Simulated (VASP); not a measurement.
## CdF2: single point with r2SCAN

The system is CdF2.

```xyz
3
Lattice="0.0000 2.7091 2.7091 2.7091 0.0000 2.7091 2.7091 2.7091 0.0000" Properties=species:S:1:pos:R:3 pbc="T T T"
Cd    0.0000    0.0000    0.0000
F     1.3546    1.3546    1.3546
F     4.0637    4.0637    4.0637
```

```
Program                : VASP 6.6.1
Task                   : single point
Functional             : r2SCAN
Potentials or basis    : VASP PAW PBE potentials, release 64 (Cd, F)
Cutoff                 : 660 eV
k mesh                 : 8 × 8 × 8
Occupations            : gaussian, width 0.05 eV
Spin                   : no spin polarisation
Dipole correction      : no
Further INCAR settings : ALGO = Normal; EDIFF = 1e-06; NBANDS = 20
```

```yaml
Pressure: -1.2 GPa
Band_gap_on_the_k_mesh: 3.69 eV (least direct gap 4.22 eV)
```

Levels at points of the mesh, in eV from the valence-band top:
```tsv
k point	band 11	band 12	band 13	band 14	band 15	band 16
(0.00, 0.00, 0.00)	-0.52	-0.52	-0.52	3.69	13.53	13.53
(0.50, 0.00, 0.00)	-1.79	-0.41	-0.41	7.85	9.64	15.44
(0.50, 0.50, 0.00)	-0.48	-0.09	-0.09	8.73	10.45	12.15
```

It used 110 s of CPU time on 1 thread of Intel Xeon 8481C, with other jobs on the host.

Caveat: the PAW data sets were made with another functional, which shifts forces and pressure a little. r2SCAN opens gaps a little over a GGA but as a rule still falls short of measured ones.
